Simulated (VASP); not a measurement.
# HfC (Fm-3m) in VASP: notebook

The runs below take HfC through single point, with HSE06, PBE0.

All numbers are computed with VASP 6.6.1; they aren't measurements. Logs are shortened: lines on timing, memory, paths and dates and some standing lists are left out, and cuts for length are marked.

## (1) The cell of the first run

The structure is cubic, space group Fm-3m (No. 225). Conventional cell: a = 4.650 Å, b = 4.650 Å, c = 4.650 Å, α = 90.00°, β = 90.00°, γ = 90.00°. Within 3.1 Å of Hf (site symmetry m-3m) lie 6 C at 2.33 Å. C (site symmetry m-3m) has 6 Hf at 2.33 Å within 3.1 Å.

## (2) Single point, HSE06

Input file POSCAR:

```
HfC
1.0
    0.0000000000      2.3250000000      2.3250000000
    2.3250000000      0.0000000000      2.3250000000
    2.3250000000      2.3250000000      0.0000000000
Hf C
1 1
Direct
    0.5000000000      0.5000000000      0.5000000000
    0.0000000000      0.0000000000      0.0000000000
```

Input file INCAR.step1:

```
SYSTEM = HfC
PREC     = Accurate       ! precision mode
ENCUT    = 520            ! plane-wave cutoff, eV
EDIFF    = 1E-5           ! SCF threshold, eV
ISMEAR   = -1             ! smearing method
SIGMA    = 0.05           ! smearing width, eV
LREAL    = .False.        ! projectors in reciprocal space
LASPH    = .True.         ! aspherical terms in the spheres
NELM     = 60             ! most SCF steps
ALGO     = Normal         ! electronic algorithm
ISIF     = 2              ! what is computed and relaxed
LWAVE    = .True.         ! write WAVECAR
NBANDS   = 14             ! bands
GGA      = PE             ! functional
KPAR     = 2
```

Input file INCAR.step2:

```
SYSTEM = HfC
PREC     = Accurate       ! precision mode
ENCUT    = 520            ! plane-wave cutoff, eV
EDIFF    = 1E-6           ! SCF threshold, eV
ISMEAR   = -1             ! smearing method
SIGMA    = 0.05           ! smearing width, eV
LREAL    = .False.        ! projectors in reciprocal space
LASPH    = .True.         ! aspherical terms in the spheres
NELM     = 60             ! most SCF steps
ALGO     = Normal         ! electronic algorithm
ISIF     = 2              ! what is computed and relaxed
LWAVE    = .False.        ! write WAVECAR
LCHARG   = .True.         ! write CHGCAR
GGA      = PE             ! functional
LHFCALC  = .True.         ! exact exchange
HFSCREEN = 0.2079         ! screening, 1/A
PRECFOCK = Normal       
LVHAR    = .True.       
NBANDS   = 14             ! bands
ISTART   = 1            
KPAR     = 2
```

Input file KPOINTS:

```
regular mesh
0
Gamma
  8 8 8
  0 0 0
```

Potentials or basis: VASP PAW PBE potentials, release 64 (Hf_pv, C).

Started as:

```console
$ cat potpaw_PBE.64/Hf_pv/POTCAR potpaw_PBE.64/C/POTCAR > POTCAR
$ cp INCAR.step1 INCAR
$ mpirun -np 2 vasp_std > vasp.out
$ cp INCAR.step2 INCAR
$ mpirun -np 2 vasp_std > vasp.out
```

OUTCAR:

```text
SYSTEM = HfC
   PREC = Accurate
   ENCUT = 520
   EDIFF = 1E-6
   ISMEAR = -1
   LREAL = .False.
   LASPH = .True.
   NELM = 60
   ISIF = 2
   GGA = PE
   LHFCALC = .True.
   HFSCREEN = 0.2079
   PRECFOCK = Normal
   ISTART = 1

 ion  position               nearest neighbor table
   1  0.500  0.500  0.500-   2 2.33   2 2.33   2 2.33   2 2.33   2 2.33   2 2.33
   2  0.000  0.000  0.000-   1 2.33   1 2.33   1 2.33   1 2.33   1 2.33   1 2.33

  LATTYP: Found a face centered cubic cell.
 ALAT       =     4.6500000000

  Lattice vectors:

 A1 = (   0.0000000000,   2.3250000000,   2.3250000000)
 A2 = (   2.3250000000,   0.0000000000,   2.3250000000)
 A3 = (   2.3250000000,   2.3250000000,   0.0000000000)

Analysis of symmetry for initial positions (statically):
=====================================================================
 Subroutine PRICEL returns:
 Original cell was already a primitive cell.

 Routine SETGRP: Setting up the symmetry group for a
 face centered cubic supercell.

 Subroutine GETGRP returns: Found 48 space group operations
 (whereof 48 operations were pure point group operations)
 out of a pool of 48 trial point group operations.

The static configuration has the point symmetry O_h .

Analysis of symmetry for dynamics (positions and initial velocities):
=====================================================================
 Subroutine PRICEL returns:
 Original cell was already a primitive cell.

 Routine SETGRP: Setting up the symmetry group for a
 face centered cubic supercell.

 Subroutine GETGRP returns: Found 48 space group operations
 (whereof 48 operations were pure point group operations)
 out of a pool of 48 trial point group operations.

The dynamic configuration has the point symmetry O_h .

 Subroutine INISYM returns: Found 48 space group operations
 (whereof 48 operations are pure point group operations),
 and found     1 'primitive' translations

----------------------------------------------------------------------------------------

                                     Primitive cell

  volume of cell :      25.1362

  direct lattice vectors                    reciprocal lattice vectors
     0.000000000  2.325000000  2.325000000    -0.215053763  0.215053763  0.215053763
     2.325000000  0.000000000  2.325000000     0.215053763 -0.215053763  0.215053763
     2.325000000  2.325000000  0.000000000     0.215053763  0.215053763 -0.215053763

  length of vectors
     3.288046533  3.288046533  3.288046533     0.372484045  0.372484045  0.372484045

  position of ions in fractional coordinates (direct lattice)
     0.500000000  0.500000000  0.500000000
     0.000000000  0.000000000  0.000000000

  ion indices of the primitive-cell ions
   primitive index   ion index
                 1           1
                 2           2

----------------------------------------------------------------------------------------

 KPOINTS: regular mesh

Automatic generation of k-mesh.
 Grid dimensions read from file:
 generate k-points for:    8    8    8

 Generating k-lattice:

  Cartesian coordinates                     Fractional coordinates (reciprocal lattice)
    -0.026881720  0.026881720  0.026881720     0.125000000  0.000000000  0.000000000
     0.026881720 -0.026881720  0.026881720     0.000000000  0.125000000  0.000000000
     0.026881720  0.026881720 -0.026881720     0.000000000  0.000000000  0.125000000

  Length of vectors
     0.046560506  0.046560506  0.046560506

  Shift w.r.t. Gamma in fractional coordinates (k-lattice)
     0.000000000  0.000000000  0.000000000

 Subroutine IBZKPT returns following result:
 ===========================================

 Found     29 irreducible k-points:

 Following reciprocal coordinates:
            Coordinates               Weight
  0.000000  0.000000  0.000000      1.000000
  0.125000  0.000000  0.000000      8.000000
  0.250000  0.000000  0.000000      8.000000
  0.375000  0.000000  0.000000      8.000000
  0.500000  0.000000  0.000000      4.000000
  0.125000  0.125000  0.000000      6.000000
[... 16 lines left out ...]
  0.500000  0.250000  0.125000     48.000000
 -0.375000  0.250000  0.125000     24.000000
 [... further k-points ...]
   k-points           NKPTS =     29   k-points in BZ     NKDIM =    512   number of bands    NBANDS=     14
   number of dos      NEDOS =    301   number of ions     NIONS =      2
   total plane-waves  NPLWV =  13824
   dimension x,y,z NGX =    24 NGY =   24 NGZ =   24
   dimension x,y,z NGXF=    48 NGYF=   48 NGZF=   48
   ions per type =               1   1
   NGX,Y,Z   is equivalent  to a cutoff of  12.13, 12.13, 12.13 a.u.
   NGXF,Y,Z  is equivalent  to a cutoff of  24.27, 24.27, 24.27 a.u.
 SYSTEM =  HfC
   PREC   = accura    normal or accurate (medium, high low for compatibility)
   ISTART =      1    job   : 0-new  1-cont  2-samecut
   ICHARG =      0    charge: 1-file 2-atom 10-const
   ISPIN  =      1    spin polarized calculation?
   LNONCOLLINEAR =      F non collinear calculations
   LSORBIT =      F    spin-orbit coupling
   LASPH  =      T    aspherical Exc in radial PAW
   ENCUT  =  520.0 eV  38.22 Ry    6.18 a.u.   6.11  6.11  6.11*2*pi/ulx,y,z
   NELM   =     60;   NELMIN=  2; NELMDL=  0     # of ELM steps
   EDIFF  = 0.1E-05   stopping-criterion for ELM
   LREAL  =      F    real-space projection
   EDIFFG = 0.1E-04   stopping-criterion for IOM
   NSW    =      0    number of steps for IOM
   IBRION =     -1    ionic relax: 0-MD 1-quasi-New 2-CG
   NFREE  =      0    steps in history (QN), initial steepest desc. (CG)
   ISIF   =      2    stress and relaxation
   ISYM   =      3    0-nonsym 1-usesym 2-fastsym
   POTIM  = 0.5000    time-step for ionic-motion
   TEBEG  =    0.0;   TEEND  =   0.0 temperature during run
   PSTRESS=    0.0 pullay stress
   NELECT =      14.0000    total number of electrons
   NUPDOWN=      -1.0000    fix difference up-down
   EMIN   =  10.00;   EMAX   =-10.00  energy-range for DOS
   EFERMI =   0.00;   METHOD = LEGACY
   ISMEAR =    -1;   SIGMA  =   0.05  broadening in eV -4-tet -1-fermi 0-gaus
   EFERMI_NEDOS =   21; number of points for ismear=-14 and -15
   IALGO  =     38    algorithm
   IMIX   =      1    mixing-type and parameters
     AMIX     =   0.40;   BMIX     =  1.00
     AMIX_MAG =   1.60;   BMIX_MAG =  1.00
  volume/ion in A,a.u.               =      12.57        84.81
  Fermi-wavevector in a.u.,A,eV,Ry     =   1.346949  2.545365 24.684672  1.814272
  Thomas-Fermi vector in A             =   2.474740
   LORBIT       =      0    0 simple, 1 ext, 2 COOP (PROOUT), +10 PAW based schemes
   GGA     = PE    functional components
   LHFCALC =     T    Hartree Fock is set to
   PRECFOCK=normal    Normal, Fast or Accurate (Low or Medium for compatibility)
   ENCUT4O =  -1.0   cutoff for four orbital integrals eV
   NKREDX  =     1    reduce k-point grid by
   NKREDY  =     1    reduce k-point grid by
   NKREDZ  =     1    reduce k-point grid by
   AEXX    =    0.2500 exact exchange contribution
   HFSCREEN=    0.2079 screening length (either q_TF or 0.3 A-1)
   HFSCREENC=   0.2079 screening length for correlation (either q_TF or 0.3 A-1)
   ENCUTFOCK=  -1.0 apply spherical cutoff to Coloumb kernel
   IVDW    =     0    specifies the selected vdW correction
   LEPSILON=     F    determine dielectric tensor
   LRPA    =     F    only Hartree local field effects (RPA)
 non-spin polarized calculation
  energy-cutoff  :      520.00
  volume of cell :       25.14
 maximum number of plane-waves:       700
  NGX = 20; NGY = 20; NGZ = 20

 number of electron      14.0000000 magnetization

 Free energy of the ion-electron system (eV)
  ---------------------------------------------------
  ext. energy  EPLUGINS =         0.00000000
  ---------------------------------------------------
  free energy    TOTEN  =       -23.99674882 eV

  energy without entropy =      -23.99504635  energy(sigma->0) =      -23.99589758

 E-fermi :   5.5966     XC(G=0): -10.0619

 val. band max:        5.5078980459   @ k =   0.2500   0.2500   0.0000
 cond. band min:       5.7008551932   @ k =   0.1250   0.1250   0.0000
 fundamental gap:      0.1929571473
 Fermi energy:         5.5966249975

 k-point     1 :       0.0000    0.0000    0.0000
  band No.  band energies     occupation
      1     -26.0373      2.00000
      2     -26.0373      2.00000
      3     -26.0373      2.00000
      4      -8.2462      2.00000
      5       6.7923      0.00000
      6       6.7923      0.00000
      7       6.7923      0.00000
      8       7.6819      0.00000
      9       7.6819      0.00000
     10       7.6819      0.00000
     11       9.6508      0.00000
     12       9.6508      0.00000
     13      13.5540      0.00000
     14      17.5743      0.00000

 k-point     2 :       0.1250    0.0000    0.0000
  band No.  band energies     occupation
      1     -26.1563      2.00000
      2     -26.0475      2.00000
      3     -26.0475      2.00000
      4      -7.8217      2.00000
      5       4.8247      2.00000
      6       5.3418      1.98783
      7       5.3418      1.98783
      8       8.2749      0.00000
      9       8.2749      0.00000
     10       8.6144      0.00000
     11      11.3677      0.00000
     12      11.3677      0.00000
     13      14.4426      0.00000
     14      18.7002      0.00000
[... 343 lines left out ...]
      1     -26.6262      2.00000
      2     -26.2895      2.00000
      3     -26.1512      2.00000
      4      -5.2147      2.00000
      5       0.3901      2.00000
      6       2.6603      2.00000
      7       3.0628      2.00000
      8       8.9791      0.00000
      9      12.0783      0.00000
     10      12.4313      0.00000
     11      13.9951      0.00000
     12      16.0163      0.00000
     13      18.7171      0.00000
     14      20.1034      0.00000

 k-point    24 :      -0.3750    0.2500    0.1250
  band No.  band energies     occupation
      1     -26.6870      2.00000
      2     -26.3090      2.00000
      3     -26.1737      2.00000
      4      -4.8013      2.00000
      5       0.0071      2.00000
      6       2.4349      2.00000
      7       2.7822      2.00000
      8      10.4006      0.00000
      9      10.7761      0.00000
     10      12.7765      0.00000
     11      15.6058      0.00000
     12      16.3379      0.00000
     13      17.8246      0.00000
     14      20.5026      0.00000

 [... further k-points ...]

------------------------ aborting loop because EDIFF is reached ----------------------------------------

  FORCE on cell =-STRESS in cart. coord.  units (eV):
  Direction    XX          YY          ZZ          XY          YZ          ZX
  --------------------------------------------------------------------------------------
  -------------------------------------------------------------------------------------
  Total       -0.6618427     -0.6618427     -0.6618427      0.0000000      0.0000000     -0.0000000
  in kB      -42.1858209    -42.1858209    -42.1858209      0.0000000      0.0000000     -0.0000000
  external PRESSURE =     -42.1858209 kB  Pullay stress =       0.0000000 kB

 VOLUME and BASIS-vectors are now :
 -----------------------------------------------------------------------------
  energy-cutoff  :      520.00
  volume of cell :       25.14
      direct lattice vectors                 reciprocal lattice vectors
     0.000000000  2.325000000  2.325000000    -0.215053763  0.215053763  0.215053763
     2.325000000  0.000000000  2.325000000     0.215053763 -0.215053763  0.215053763
     2.325000000  2.325000000  0.000000000     0.215053763  0.215053763 -0.215053763

 POSITION                                       TOTAL-FORCE (eV/Angst)
 -----------------------------------------------------------------------------------
      2.32500      2.32500      2.32500        -0.000000     -0.000000     -0.000000
      0.00000      0.00000      0.00000         0.000000      0.000000      0.000000
 -----------------------------------------------------------------------------------
    total drift:                               -0.000000     -0.000000     -0.000000

  FREE ENERGIE OF THE ION-ELECTRON SYSTEM (eV)
  ---------------------------------------------------
  free  energy   TOTEN  =       -23.9967488171 eV

  energy  without entropy=      -23.9950463486  energy(sigma->0) =      -23.99589758
```

Run time: 40 min. Hardware: 2 MPI ranks of Intel Xeon Platinum 8488C (Sapphire Rapids), shared host; peak memory 0.26 GiB.

Results:

| Item | Value |
| --- | --- |
| Free energy | -23.9967 eV |
| Pressure | -4.2 GPa |
| Band gap on the k mesh | zero (bands 7 and 8 overlap by 1.52 eV) |

Levels at points of the mesh, in eV from the Fermi level:
```csv
k point,band 4,band 5,band 6,band 7,band 8,band 9,band 10,band 11
"(0.00, 0.00, 0.00)",-13.84,1.20,1.20,1.20,2.09,2.09,2.09,4.05
"(0.50, 0.00, 0.00)",-9.75,-6.87,-3.37,-3.37,6.42,6.42,6.96,7.34
"(0.50, 0.50, 0.00)",-11.77,-3.11,-1.53,-0.14,-0.14,6.14,7.90,7.90
```

Caveat: the cell stands under tension; the PAW data sets were made with another functional, which shifts forces and pressure a little; spin-orbit coupling is left out, which moves the levels of the heavy elements.

## (3) Single point, PBE0

POSCAR is that of step 2.

Input file INCAR.step1:

```
SYSTEM = HfC
PREC     = Accurate       ! precision mode
ENCUT    = 520            ! plane-wave cutoff, eV
EDIFF    = 1E-5           ! SCF threshold, eV
ISMEAR   = -1             ! smearing method
SIGMA    = 0.05           ! smearing width, eV
LREAL    = .FALSE.        ! projectors in reciprocal space
LASPH    = .TRUE.         ! aspherical terms in the spheres
NELM     = 80             ! most SCF steps
ALGO     = Normal         ! electronic algorithm
ISIF     = 2              ! what is computed and relaxed
LWAVE    = .TRUE.         ! write WAVECAR
LCHARG   = .FALSE.        ! write CHGCAR
NBANDS   = 14             ! bands
GGA      = PE             ! functional
KPAR     = 2
```

Input file INCAR.step2:

```
SYSTEM = HfC
PREC     = Accurate       ! precision mode
ENCUT    = 520            ! plane-wave cutoff, eV
EDIFF    = 1E-6           ! SCF threshold, eV
ISMEAR   = -1             ! smearing method
SIGMA    = 0.05           ! smearing width, eV
LREAL    = .FALSE.        ! projectors in reciprocal space
LASPH    = .TRUE.         ! aspherical terms in the spheres
NELM     = 80             ! most SCF steps
ALGO     = Normal         ! electronic algorithm
ISIF     = 2              ! what is computed and relaxed
LWAVE    = .FALSE.        ! write WAVECAR
LCHARG   = .FALSE.        ! write CHGCAR
GGA      = PE             ! functional
LHFCALC  = .TRUE.         ! exact exchange
AEXX     = 0.25           ! exact-exchange fraction
PRECFOCK = Normal       
NBANDS   = 14             ! bands
ISTART   = 1            
KPAR     = 2
```

Input file KPOINTS:

```
regular mesh
0
G
  8 8 8
  0 0 0
```

Potentials or basis: VASP PAW PBE potentials, release 64 (Hf_pv, C).

Started as:

```console
$ cat potpaw_PBE.64/Hf_pv/POTCAR potpaw_PBE.64/C/POTCAR > POTCAR
$ cp INCAR.step1 INCAR
$ mpirun -np 2 vasp_std > vasp.out
$ cp INCAR.step2 INCAR
$ mpirun -np 2 vasp_std > vasp.out
```

OUTCAR:

```text
SYSTEM = HfC
   PREC = Accurate
   ENCUT = 520
   EDIFF = 1E-6
   ISMEAR = -1
   LREAL = .FALSE.
   LASPH = .TRUE.
   NELM = 80
   ISIF = 2
   GGA = PE
   LHFCALC = .TRUE.
   AEXX = 0.25
   PRECFOCK = Normal
   ISTART = 1

 ion  position               nearest neighbor table
   1  0.500  0.500  0.500-   2 2.33   2 2.33   2 2.33   2 2.33   2 2.33   2 2.33
   2  0.000  0.000  0.000-   1 2.33   1 2.33   1 2.33   1 2.33   1 2.33   1 2.33

  LATTYP: Found a face centered cubic cell.
 ALAT       =     4.6500000000

  Lattice vectors:

[... 594 lines left out ...]
     10      13.1786      0.00000
     11      16.0044      0.00000
     12      16.7455      0.00000
     13      18.2271      0.00000
     14      20.9106      0.00000

 [... further k-points ...]
[... 5 lines left out ...]
  --------------------------------------------------------------------------------------
  -------------------------------------------------------------------------------------
  Total       -0.6702827     -0.6702827     -0.6702827      0.0000000      0.0000000      0.0000000
  in kB      -42.7237832    -42.7237832    -42.7237832      0.0000000      0.0000000      0.0000000
  external PRESSURE =     -42.7237832 kB  Pullay stress =       0.0000000 kB

 VOLUME and BASIS-vectors are now :
 -----------------------------------------------------------------------------
  energy-cutoff  :      520.00
  volume of cell :       25.14
      direct lattice vectors                 reciprocal lattice vectors
     0.000000000  2.325000000  2.325000000    -0.215053763  0.215053763  0.215053763
     2.325000000  0.000000000  2.325000000     0.215053763 -0.215053763  0.215053763
     2.325000000  2.325000000  0.000000000     0.215053763  0.215053763 -0.215053763

 POSITION                                       TOTAL-FORCE (eV/Angst)
 -----------------------------------------------------------------------------------
      2.32500      2.32500      2.32500         0.000000      0.000000      0.000000
      0.00000      0.00000      0.00000         0.000000      0.000000      0.000000
 -----------------------------------------------------------------------------------
    total drift:                               -0.000000     -0.000000     -0.000000

  FREE ENERGIE OF THE ION-ELECTRON SYSTEM (eV)
  ---------------------------------------------------
  free  energy   TOTEN  =       -25.5426728825 eV

  energy  without entropy=      -25.5425336825  energy(sigma->0) =      -25.54260328
```

OUTCAR.step1:

```text
SYSTEM = HfC
   PREC = Accurate
   ENCUT = 520
   EDIFF = 1E-5
   ISMEAR = -1
   LREAL = .FALSE.
[... 629 lines left out ...]
      2.32500      2.32500      2.32500         0.000000      0.000000      0.000000
      0.00000      0.00000      0.00000        -0.000000     -0.000000     -0.000000
 -----------------------------------------------------------------------------------
    total drift:                                0.000000     -0.000000      0.000000

  FREE ENERGIE OF THE ION-ELECTRON SYSTEM (eV)
  ---------------------------------------------------
  free  energy   TOTEN  =       -21.0428604159 eV

  energy  without entropy=      -21.0403664029  energy(sigma->0) =      -21.04161341
```

Wall time 30 min (2 MPI ranks of Intel Xeon Platinum 8488C (Sapphire Rapids), shared host); peak memory 0.17 GiB.

What came out:

* Free energy: -25.5427 eV
* Pressure: -4.3 GPa
* Band gap on the k mesh: zero (bands 7 and 8 overlap by 2.01 eV)

Levels at points of the mesh, in eV from the Fermi level:
| k point | band 3 | band 4 | band 5 | band 6 | band 7 | band 8 | band 9 | band 10 | band 11 | band 12 |
| --- | --- | --- | --- | --- | --- | --- | --- | --- | --- | --- |
| (0.00, 0.00, 0.00) | -32.00 | -14.24 | 1.42 | 1.42 | 1.42 | 2.46 | 2.46 | 2.46 | 4.41 | 4.41 |
| (0.50, 0.00, 0.00) | -32.08 | -10.13 | -7.28 | -3.74 | -3.74 | 6.85 | 6.85 | 7.40 | 7.72 | 13.33 |
| (0.50, 0.50, 0.00) | -32.26 | -12.16 | -3.48 | -1.77 | -0.40 | -0.40 | 6.54 | 8.33 | 8.33 | 9.93 |

Caveat: the cell stands under tension; the PAW data sets were made with another functional, which shifts forces and pressure a little; spin-orbit coupling is left out, which moves the levels of the heavy elements.

[end of part 1 of 2]

The gap in the log of VASP goes by the Fermi energy; the results here count the filled bands.